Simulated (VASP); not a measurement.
Write the native input for VASP 6.6.1 that does the following.

- Task: single point
- Functional: PBE
- Potentials or basis: VASP PAW PBE potentials, release 64 (Bi_d, Rh_pv, Sr_sv, Ta_pv)
- Cutoff: 400 eV
- k mesh: 3 × 3 × 3, shifted
- Occupations: fermi-dirac, width 0.1 eV
- Spin: no spin polarisation
- Dipole correction: no
- Further INCAR settings: ALGO = Normal; EDIFF = 1e-06; NBANDS = 112

The structure of SrTa2Bi2Rh9 lies in POSCAR:

```
SrTa2Bi2Rh9
1.0
    6.3396330000      0.4656900000     -0.0872490000
    0.4493710000      6.3664310000      0.3952160000
    0.9131360000     -0.6446350000      6.2523940000
Bi Rh Sr Ta
2 9 1 2
Direct
    0.9043220000      0.0491720000      0.9078320000
    0.2147130000      0.7370640000      0.7887590000
    0.9592370000      0.8014440000      0.5037890000
    0.6033850000      0.6743880000      0.8805960000
    0.6087820000      0.0053500000      0.6739920000
    0.5357010000      0.9903780000      0.2522740000
    0.5982200000      0.3351030000      0.0808130000
    0.7836180000      0.6308160000      0.2164940000
    0.9357280000      0.4554010000      0.6840940000
    0.2209390000      0.1343730000      0.6454000000
    0.8752110000      0.1401730000      0.3109880000
    0.5222860000      0.4215900000      0.5308110000
    0.2980230000      0.6766380000      0.2117700000
    0.1853080000      0.2893280000      0.0535020000
```

These files were run (other wordings do the same):

INCAR

```
ALGO = Normal
EDIFF = 1E-6
ENCUT = 400
GGA = PE
GGA_COMPAT = F
ISIF = 2
ISMEAR = -1
LASPH = T
LCHARG = T
LELF = T
LREAL = F
LVHAR = T
LWAVE = F
NBANDS = 112
NELM = 120
PREC = Accurate
SIGMA = 0.1
```

KPOINTS

```
Automatic mesh
0
Gamma
  3 3 3
  0 0.5 0.5
```

Potentials or basis: VASP PAW PBE potentials, release 64 (Bi_d, Rh_pv, Sr_sv, Ta_pv).

Run with:

```sh
$ cat potpaw_PBE.64/Bi_d/POTCAR potpaw_PBE.64/Rh_pv/POTCAR potpaw_PBE.64/Sr_sv/POTCAR potpaw_PBE.64/Ta_pv/POTCAR > POTCAR
$ mpirun -np 1 vasp_std > vasp.out
```

Results of the run:

```
Pressure               : 11.8 GPa
Largest force          : 3.733 eV/Å
Band gap on the k mesh : zero (an odd number of electrons rules out a gap without spin polarisation)
```

Caveat: spin-orbit coupling is left out, which moves the levels of the heavy elements.

It took 7.3 min on 1 thread of Intel(R) Xeon(R) Platinum 8259CL CPU @ 2.50GHz (Skylake/Cascade Lake), with other jobs on the host, peak memory 0.4 GiB.
